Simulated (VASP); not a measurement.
Set up this calculation in VASP 6.6.1, as the native input.

```yaml
Task: single point
Functional: PBE
Potentials_or_basis: VASP PAW PBE potentials, release 64 (Sc_sv)
Cutoff: 520 eV
k_mesh: 12 × 12 × 12
Occupations: fermi-dirac, width 0.08 eV
Spin: no spin polarisation
Dipole_correction: no
Further_INCAR_settings: ALGO = Normal; EDIFF = 1e-06; NBANDS = 18
```

The structure of Sc lies in POSCAR:

```
Sc
1.0
    0.0000000000      2.7555164827      2.7555164827
    2.7555164827      0.0000000000      2.7555164827
    2.7555164827      2.7555164827      0.0000000000
Sc
2
Direct
   -0.1250000000     -0.1250000000     -0.1250000000
    0.1250000000      0.1250000000      0.1250000000
```

This isn't the form of Sc at room conditions, which is hcp.

The input as run:

INCAR

```
PREC     = Accurate       # precision mode
ENCUT    = 520            # plane-wave cutoff, eV
EDIFF    = 1E-6           # SCF threshold, eV
ISMEAR   = -1             # smearing method
SIGMA    = 0.08           # smearing width, eV
LREAL    = F              # projectors in reciprocal space
LASPH    = T              # aspherical terms in the spheres
NELM     = 100            # most SCF steps
ALGO     = Normal         # electronic algorithm
ISIF     = 2              # what is computed and relaxed
LWAVE    = F              # write WAVECAR
LCHARG   = F              # write CHGCAR
GGA      = PE             # functional
NBANDS   = 18             # bands
```

KPOINTS

```
regular mesh
0
Gamma
  12 12 12
```

Potentials or basis: VASP PAW PBE potentials, release 64 (Sc_sv).

Run with:

```bash
$ cat potpaw_PBE.64/Sc_sv/POTCAR > POTCAR
$ mpirun -np 1 vasp_std > vasp.out
```

Results of the run:

```json
{
  "Pressure": "8.9 GPa",
  "Band gap on the k mesh": "zero (bands 11 and 12 overlap by 1.37 eV)"
}
```

Caveat: the cell stands under pressure.

Wall time 84 s on 1 thread of Oxide Virtual Turin-like Processor, with other jobs on the host, peak memory 0.16 GiB.
